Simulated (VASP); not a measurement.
## ZrAgAs: single point with r2SCAN

ZrAgAs:

```
Zr Ag As
1.0
     0.00000    3.90783    0.00000
     3.90783    0.00000    0.00000
     1.95392    1.95392   -7.62547
Zr Ag As
2 2 2
Cartesian
  1.9539 1.9539 -2.7304
  3.9078 3.9078 -4.8951
  0.0000 1.9539 0.0000
  1.9539 0.0000 0.0000
  1.9539 1.9539 -5.6384
  3.9078 3.9078 -1.9870
```

* Program: VASP 6.6.1
* Task: single point
* Functional: r2SCAN
* Potentials or basis: VASP PAW PBE potentials, release 64 (Zr_sv, Ag, As)
* Cutoff: 520 eV
* k mesh: 9 × 9 × 9
* Occupations: fermi-dirac, width 0.1425 eV
* Spin: no spin polarisation
* Dipole correction: no
* Further INCAR settings: ALGO = Normal; EDIFF = 1e-06; NBANDS = 37

```json
{"Pressure": "-4.2 GPa", "Largest force": "1.621 eV/Å", "Band gap on the k mesh": "zero (bands 28 and 29 overlap by 1.57 eV)"}
```

Forces in eV/Å, atoms in the order of the input:
```
Zr   0.000  0.000 -0.180
Zr   0.000  0.000  0.180
Ag   0.000  0.000  0.000
Ag   0.000  0.000  0.000
As   0.000  0.000  1.621
As   0.000  0.000 -1.621
```

Levels at points of the mesh, in eV from the Fermi level:
```csv
k point,band 26,band 27,band 28,band 29,band 30,band 31
"(0.00, 0.00, 0.00)",-0.58,-0.58,-0.36,-0.16,0.38,0.38
```

It took 21 min on 1 thread of Intel Xeon 8481C (shared host), peak memory 0.45 GiB.

Caveat: the cell stands under tension; the PAW data sets were made with another functional, which shifts forces and pressure a little.
